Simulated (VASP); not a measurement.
# ZnAu (Pm-3m) in VASP: further runs

Runs on ZnAu. Level: r2SCAN. Tasks: single point.

Program: VASP 6.6.1. These are calculated values, not measurements. Logs are shortened: lines on timing, memory, paths and dates and some standing lists are left out, and cuts for length are marked.

**1. The cell of the first run**

Symmetry: Pm-3m, No. 221, cubic system. The conventional cell has a = 3.148 Å, b = 3.148 Å, c = 3.148 Å, α = 90.00°, β = 90.00°, γ = 90.00°. Zn (site symmetry m-3m) has 8 Au at 2.73 Å and 6 Zn at 3.15 Å within 3.6 Å. Au (site symmetry m-3m) has 8 Zn at 2.73 Å and 6 Au at 3.15 Å within 3.6 Å.

**2. Single point, r2SCAN (15.59 Å³/atom)**

Contents of POSCAR:

```
ZnAu
1.0
    3.1475172164      0.0000000000      0.0000000000
    0.0000000000      3.1475172164      0.0000000000
    0.0000000000      0.0000000000      3.1475172164
Zn Au
1 1
Direct
    0.5000000000      0.5000000000      0.5000000000
    0.0000000000      0.0000000000      0.0000000000
```

Contents of INCAR.step1:

```
PREC = Accurate ; ENCUT = 550
ISMEAR = 0 ; SIGMA = 0.05
LREAL = False ; LASPH = True
NELM = 120 ; NBANDS = 18
GGA = PE ; ALGO = Normal
EDIFF = 1E-5 ; LWAVE = True
LCHARG = False ; GGA_COMPAT = False
```

Contents of INCAR.step2:

```
PREC = Accurate ; ENCUT = 550
EDIFF = 1E-6 ; ISMEAR = 0
SIGMA = 0.05 ; LREAL = False
LASPH = True ; NELM = 120
ALGO = Normal ; ISIF = 2
LWAVE = False ; LCHARG = True
METAGGA = R2SCAN ; LMIXTAU = True
LELF = True ; LVHAR = True
NBANDS = 18 ; ISTART = 1
GGA_COMPAT = False
```

Contents of KPOINTS:

```
regular mesh
0
Gamma
  10 10 10
```

Potentials or basis: VASP PAW PBE potentials, release 64 (Zn, Au).

On the command line:

```console
cat potpaw_PBE.64/Zn/POTCAR potpaw_PBE.64/Au/POTCAR > POTCAR
cp INCAR.step1 INCAR
mpirun -np 1 vasp_std > vasp.out
cp INCAR.step2 INCAR
mpirun -np 1 vasp_std > vasp.out
```

OUTCAR:

```text
PREC = Accurate
   ENCUT = 550
   EDIFF = 1E-6
   ISMEAR = 0
   LREAL = False
   LASPH = True
   NELM = 120
   ISIF = 2
   METAGGA = R2SCAN
   ISTART = 1

 ion  position               nearest neighbor table
   1  0.500  0.500  0.500-   2 2.73   2 2.73   2 2.73   2 2.73   2 2.73   2 2.73   2 2.73   2 2.73

   2  0.000  0.000  0.000-   1 2.73   1 2.73   1 2.73   1 2.73   1 2.73   1 2.73   1 2.73   1 2.73

  LATTYP: Found a simple cubic cell.
 ALAT       =     3.1475172164

  Lattice vectors:

 A1 = (   3.1475172164,   0.0000000000,   0.0000000000)
 A2 = (   0.0000000000,   3.1475172164,   0.0000000000)
 A3 = (   0.0000000000,   0.0000000000,   3.1475172164)

Analysis of symmetry for initial positions (statically):
=====================================================================
 Subroutine PRICEL returns:
 Original cell was already a primitive cell.

 Routine SETGRP: Setting up the symmetry group for a
 simple cubic supercell.

 Subroutine GETGRP returns: Found 48 space group operations
 (whereof 48 operations were pure point group operations)
 out of a pool of 48 trial point group operations.

The static configuration has the point symmetry O_h .

Analysis of symmetry for dynamics (positions and initial velocities):
=====================================================================
 Subroutine PRICEL returns:
 Original cell was already a primitive cell.

 Routine SETGRP: Setting up the symmetry group for a
 simple cubic supercell.

 Subroutine GETGRP returns: Found 48 space group operations
 (whereof 48 operations were pure point group operations)
 out of a pool of 48 trial point group operations.

The dynamic configuration has the point symmetry O_h .

 Subroutine INISYM returns: Found 48 space group operations
 (whereof 48 operations are pure point group operations),
 and found     1 'primitive' translations

----------------------------------------------------------------------------------------

                                     Primitive cell

  volume of cell :      31.1820

  direct lattice vectors                    reciprocal lattice vectors
     3.147517216  0.000000000  0.000000000     0.317710732  0.000000000  0.000000000
     0.000000000  3.147517216  0.000000000     0.000000000  0.317710732  0.000000000
     0.000000000  0.000000000  3.147517216     0.000000000  0.000000000  0.317710732

  length of vectors
     3.147517216  3.147517216  3.147517216     0.317710732  0.317710732  0.317710732

  position of ions in fractional coordinates (direct lattice)
     0.500000000  0.500000000  0.500000000
     0.000000000  0.000000000  0.000000000

  ion indices of the primitive-cell ions
   primitive index   ion index
                 1           1
                 2           2

----------------------------------------------------------------------------------------

 KPOINTS: regular mesh

Automatic generation of k-mesh.
 Grid dimensions read from file:
 generate k-points for:   10   10   10

 Generating k-lattice:

  Cartesian coordinates                     Fractional coordinates (reciprocal lattice)
     0.031771073  0.000000000  0.000000000     0.100000000  0.000000000  0.000000000
     0.000000000  0.031771073  0.000000000     0.000000000  0.100000000  0.000000000
     0.000000000  0.000000000  0.031771073     0.000000000  0.000000000  0.100000000

  Length of vectors
     0.031771073  0.031771073  0.031771073

  Shift w.r.t. Gamma in fractional coordinates (k-lattice)
     0.000000000  0.000000000  0.000000000

 Subroutine IBZKPT returns following result:
 ===========================================

 Found     56 irreducible k-points:

 Following reciprocal coordinates:
            Coordinates               Weight
  0.000000  0.000000  0.000000      1.000000
  0.100000  0.000000  0.000000      6.000000
  0.200000  0.000000  0.000000      6.000000
  0.300000  0.000000  0.000000      6.000000
  0.400000  0.000000  0.000000      6.000000
  0.500000  0.000000  0.000000      3.000000
[... 16 lines left out ...]
  0.200000  0.100000  0.100000     24.000000
  0.300000  0.100000  0.100000     24.000000
 [... further k-points ...]
   k-points           NKPTS =     56   k-points in BZ     NKDIM =     56   number of bands    NBANDS=     18
   number of dos      NEDOS =    301   number of ions     NIONS =      2
   total plane-waves  NPLWV =  13824
   dimension x,y,z NGX =    24 NGY =   24 NGZ =   24
   dimension x,y,z NGXF=    48 NGYF=   48 NGZF=   48
   ions per type =               1   1
   NGX,Y,Z   is equivalent  to a cutoff of  12.68, 12.68, 12.68 a.u.
   NGXF,Y,Z  is equivalent  to a cutoff of  25.35, 25.35, 25.35 a.u.
 SYSTEM =  unknown system
   PREC   = accura    normal or accurate (medium, high low for compatibility)
   ISTART =      1    job   : 0-new  1-cont  2-samecut
   ICHARG =      0    charge: 1-file 2-atom 10-const
   ISPIN  =      1    spin polarized calculation?
   LNONCOLLINEAR =      F non collinear calculations
   LSORBIT =      F    spin-orbit coupling
   LASPH  =      T    aspherical Exc in radial PAW
   ENCUT  =  550.0 eV  40.42 Ry    6.36 a.u.   6.02  6.02  6.02*2*pi/ulx,y,z
   NELM   =    120;   NELMIN=  2; NELMDL=  0     # of ELM steps
   EDIFF  = 0.1E-05   stopping-criterion for ELM
   LREAL  =      F    real-space projection
   EDIFFG = 0.1E-04   stopping-criterion for IOM
   NSW    =      0    number of steps for IOM
   IBRION =     -1    ionic relax: 0-MD 1-quasi-New 2-CG
   NFREE  =      0    steps in history (QN), initial steepest desc. (CG)
   ISIF   =      2    stress and relaxation
   ISYM   =      2    0-nonsym 1-usesym 2-fastsym
   POTIM  = 0.5000    time-step for ionic-motion
   TEBEG  =    0.0;   TEEND  =   0.0 temperature during run
   PSTRESS=    0.0 pullay stress
   NELECT =      23.0000    total number of electrons
   NUPDOWN=      -1.0000    fix difference up-down
   EMIN   =  10.00;   EMAX   =-10.00  energy-range for DOS
   EFERMI =   0.00;   METHOD = LEGACY
   ISMEAR =     0;   SIGMA  =   0.05  broadening in eV -4-tet -1-fermi 0-gaus
   EFERMI_NEDOS =   21; number of points for ismear=-14 and -15
   IALGO  =     38    algorithm
   IMIX   =      4    mixing-type and parameters
     AMIX     =   0.40;   BMIX     =  1.00
     AMIX_MAG =   1.60;   BMIX_MAG =  1.00
  volume/ion in A,a.u.               =      15.59       105.21
  Fermi-wavevector in a.u.,A,eV,Ry     =   1.479163  2.795213 29.768497  2.187923
  Thomas-Fermi vector in A             =   2.593355
   LORBIT       =      0    0 simple, 1 ext, 2 COOP (PROOUT), +10 PAW based schemes
   METAGGA = R2SCAN    functional components
   LHFCALC =     F    Hartree Fock is set to
   AEXX    =    0.0000 exact exchange contribution
   IVDW    =     0    specifies the selected vdW correction
   LEPSILON=     F    determine dielectric tensor
   LRPA    =     F    only Hartree local field effects (RPA)
 non-spin polarized calculation
 Gauss-broadening in eV      SIGMA  =   0.05
  energy-cutoff  :      550.00
  volume of cell :       31.18
 maximum number of plane-waves:       934
   NGX = 13   NGY = 13   NGZ = 13

 number of electron      23.0000000 magnetization

 Free energy of the ion-electron system (eV)
  ---------------------------------------------------
  ext. energy  EPLUGINS =         0.00000000
  ---------------------------------------------------
  free energy    TOTEN  =       -59.93686005 eV

  energy without entropy =      -59.93584681  energy(sigma->0) =      -59.93635343

 E-fermi :   7.0477     XC(G=0): -13.4236

 val. band max:        7.0451102160   @ k =   0.3000   0.1000   0.1000
 cond. band min:       7.1066079085   @ k =   0.4000   0.3000   0.2000
 fundamental gap:      0.0614976925
 Fermi energy:         7.0477073090

 k-point     1 :       0.0000    0.0000    0.0000
  band No.  band energies     occupation
      1      -4.0410      2.00000
      2      -1.5274      2.00000
      3      -1.5274      2.00000
      4      -0.8185      2.00000
      5      -0.8185      2.00000
      6      -0.8185      2.00000
[... 10 lines left out ...]
     17      19.5042      0.00000
     18      26.1492      0.00000

 k-point     2 :       0.1000    0.0000    0.0000
  band No.  band energies     occupation
      1      -3.8560      2.00000
      2      -1.4875      2.00000
      3      -1.4737      2.00000
      4      -0.8204      2.00000
      5      -0.8204      2.00000
      6      -0.8035      2.00000
[... 10 lines left out ...]
     17      20.4162      0.00000
     18      25.9921      0.00000

 k-point     3 :       0.2000    0.0000    0.0000
  band No.  band energies     occupation
      1      -3.3184      2.00000
      2      -1.3778      2.00000
      3      -1.3348      2.00000
      4      -0.8241      2.00000
      5      -0.8241      2.00000
      6      -0.7638      2.00000
[... 10 lines left out ...]
     17      22.9983      0.00000
     18      25.0999      0.00000

 k-point     4 :       0.3000    0.0000    0.0000
  band No.  band energies     occupation
      1      -2.4910      2.00000
      2      -1.2292      2.00000
      3      -1.1667      2.00000
      4      -0.8254      2.00000
      5      -0.8254      2.00000
      6      -0.7134      2.00000
[... 375 lines left out ...]
      4      -0.8518      2.00000
      5      -0.8518      2.00000
      6      -0.7420      2.00000
[... 10 lines left out ...]
     17      20.3948      0.00000
     18      24.9635      0.00000

 k-point    23 :       0.2000    0.1000    0.1000
  band No.  band energies     occupation
      1      -2.9820      2.00000
      2      -1.3037      2.00000
      3      -1.2602      2.00000
      4      -0.8788      2.00000
      5      -0.8615      2.00000
      6      -0.7132      2.00000
[... 10 lines left out ...]
     17      22.7773      0.00000
     18      22.9857      0.00000

 k-point    24 :       0.3000    0.1000    0.1000
  band No.  band energies     occupation
      1      -2.2233      2.00000
      2      -1.1840      2.00000
      3      -1.1109      2.00000
      4      -0.8721      2.00000
      5      -0.8544      2.00000
      6      -0.7000      2.00000
[... 10 lines left out ...]
     17      20.6488      0.00000
     18      22.4463      0.00000

 [... further k-points ...]

------------------------ aborting loop because EDIFF is reached ----------------------------------------

  FORCE on cell =-STRESS in cart. coord.  units (eV):
  Direction    XX          YY          ZZ          XY          YZ          ZX
  --------------------------------------------------------------------------------------
  -------------------------------------------------------------------------------------
  Total        0.0616701      0.0616701      0.0616701      0.0000000      0.0000000      0.0000000
  in kB        3.1686984      3.1686984      3.1686984      0.0000000      0.0000000      0.0000000
  external PRESSURE =       3.1686984 kB  Pullay stress =       0.0000000 kB

 VOLUME and BASIS-vectors are now :
 -----------------------------------------------------------------------------
  energy-cutoff  :      550.00
  volume of cell :       31.18
      direct lattice vectors                 reciprocal lattice vectors
     3.147517216  0.000000000  0.000000000     0.317710732  0.000000000  0.000000000
     0.000000000  3.147517216  0.000000000     0.000000000  0.317710732  0.000000000
     0.000000000  0.000000000  3.147517216     0.000000000  0.000000000  0.317710732

 POSITION                                       TOTAL-FORCE (eV/Angst)
 -----------------------------------------------------------------------------------
      1.57376      1.57376      1.57376         0.000000      0.000000      0.000000
      0.00000      0.00000      0.00000         0.000000      0.000000      0.000000
 -----------------------------------------------------------------------------------
    total drift:                                0.000000      0.000000     -0.000000

  FREE ENERGIE OF THE ION-ELECTRON SYSTEM (eV)
  ---------------------------------------------------
  free  energy   TOTEN  =       -59.9368600484 eV

  energy  without entropy=      -59.9358468109  energy(sigma->0) =      -59.93635343
```

Run time: 68 s. Hardware: 1 thread of Intel Xeon 8481C, shared host; peak memory 0.17 GiB.

What came out:

| Quantity | Value |
| --- | --- |
| Free energy | -59.9369 eV |
| Pressure | 0.3 GPa |
| Band gap on the k mesh | zero (an odd number of electrons rules out a gap without spin polarisation) |

Levels at points of the mesh, in eV from the Fermi level:
```csv
k point,band 8,band 9,band 10,band 11,band 12,band 13,band 14,band 15,band 16,band 17
"(0.00, 0.00, 0.00)",-5.83,-4.07,-4.07,-4.07,5.21,5.21,5.21,9.38,12.46,12.46
"(0.50, 0.00, 0.00)",-5.68,-5.28,-5.28,-4.23,-2.63,10.73,11.47,11.47,11.75,11.75
"(0.50, 0.50, 0.00)",-4.44,-4.44,-3.48,-2.11,-2.11,0.74,2.68,10.99,13.28,13.28
"(0.50, 0.50, 0.50)",-6.85,-3.43,-3.43,1.72,3.68,3.79,3.79,3.79,6.12,6.12
```

Caveat: the PAW data sets were made with another functional, which shifts forces and pressure a little; spin-orbit coupling is left out, which moves the levels of the heavy elements.

(Part 1 of 2 ends here.)

The gap in the log of VASP goes by the Fermi energy; the results here count the filled bands.